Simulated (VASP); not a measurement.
Input of a VASP 6.6.1 run:

Contents of INCAR:

```
ALGO = Normal
DIPOL = 0.5 0.5 0.500
EDIFF = 1E-6
EFIELD = -0.5
ENCUT = 520
GGA = PS
IDIPOL = 3
ISIF = 2
ISMEAR = -1
LASPH = T
LCHARG = T
LDIPOL = T
LELF = T
LREAL = F
LVACPOTAV = T
LVHAR = T
LWAVE = F
NBANDS = 18
NELM = 100
PREC = Accurate
SIGMA = 0.02
```

KPOINTS

```
k-points
0
Gamma
  7 5 1
```

File POSCAR:

```
CsH
1.0
    4.4196356466      0.0000000000      0.0000000000
    0.0000000000      6.2503086722      0.0000000000
    0.0000000000      0.0000000000     18.2098000000
Cs H
2 2
Direct
    0.2500000000      0.0000000000      0.4421416276
    0.7500000000      0.5000000000      0.5578579024
    0.2500000000      0.5000000000      0.4593661583
    0.7500000000      0.0000000000      0.5406343117
```

Potentials or basis: VASP PAW PBE potentials, release 64 (Cs_sv, H).

Run with:

```sh
$ cat potpaw_PBE.64/Cs_sv/POTCAR potpaw_PBE.64/H/POTCAR > POTCAR
$ mpirun -np 1 vasp_std > vasp.out
```

**Question.** Predict the band gap on the k mesh.

**Answer.** 0.88 eV (least direct gap 1.44 eV).

**Question.** What does it give for the largest force?

**Answer.** 0.189 eV/Å.

Forces on the atoms (eV/Å):
```
Cs   0.000  0.000  0.145
Cs   0.000  0.000  0.189
H    0.000  0.000 -0.172
H    0.000  0.000 -0.161
```

Caveat: the PAW data sets were made with another functional, which shifts forces and pressure a little; spin-orbit coupling is left out, which moves the levels of the heavy elements.

Cost: the PBEsol single point behind this (4 atoms in its input) took 3.2 min (wall time) on one MPI rank of Intel Xeon Platinum 8275CL (Skylake/Cascade Lake). The host was shared with other jobs.
